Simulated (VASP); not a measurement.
Input of a VASP 6.6.1 run:

Contents of INCAR:

```
SYSTEM = Re2F
ALGO     = Fast           ! electronic algorithm
EDIFF    = 1E-6           ! SCF threshold, eV
ENCUT    = 520            ! plane-wave cutoff, eV
GGA      = PE             ! functional
ISIF     = 2              ! what is computed and relaxed
ISMEAR   = 0              ! smearing method
LASPH    = .TRUE.         ! aspherical terms in the spheres
LCHARG   = .FALSE.        ! write CHGCAR
LREAL    = .FALSE.        ! projectors in reciprocal space
LWAVE    = .FALSE.        ! write WAVECAR
NBANDS   = 30             ! bands
NELM     = 60             ! most SCF steps
PREC     = Accurate       ! precision mode
SIGMA    = 0.1            ! smearing width, eV
```

Contents of KPOINTS:

```
k-points
0
G
  8 8 12
  0 0 0
```

POSCAR

```
Re2F
1.0
    4.5853143174      0.0000000000      0.0000000000
    0.0000000000      4.5853143174      0.0000000000
    0.0000000000      0.0000000000      4.3438597733
Re F
4 2
Direct
    0.3260915715      0.3260915715      0.0000000000
    0.1739084285      0.8260915715      0.5000000000
    0.6739084285      0.6739084285      0.0000000000
    0.8260915715      0.1739084285      0.5000000000
    0.0000000000      0.0000000000      0.0000000000
    0.5000000000      0.5000000000      0.5000000000
```

Potentials or basis: VASP PAW PBE potentials, release 64 (Re, F).

Run with:

```bash
$ cat potpaw_PBE.64/Re/POTCAR potpaw_PBE.64/F/POTCAR > POTCAR
$ mpirun -np 1 vasp_std > vasp.out
```

(1) Predict the band gap on the k mesh.

(2) Estimate the largest force.

## Answers

(1) zero (bands 21 and 22 overlap by 1.10 eV).

(2) 0.650 eV/Å.

Caveat: spin-orbit coupling is left out, which moves the levels of the heavy elements.

Cost: the PBE single point behind this (6 atoms in its input) took 9.1 min (wall time) on one MPI rank of virtual AMD Turin. The host was shared, so the time is rough.
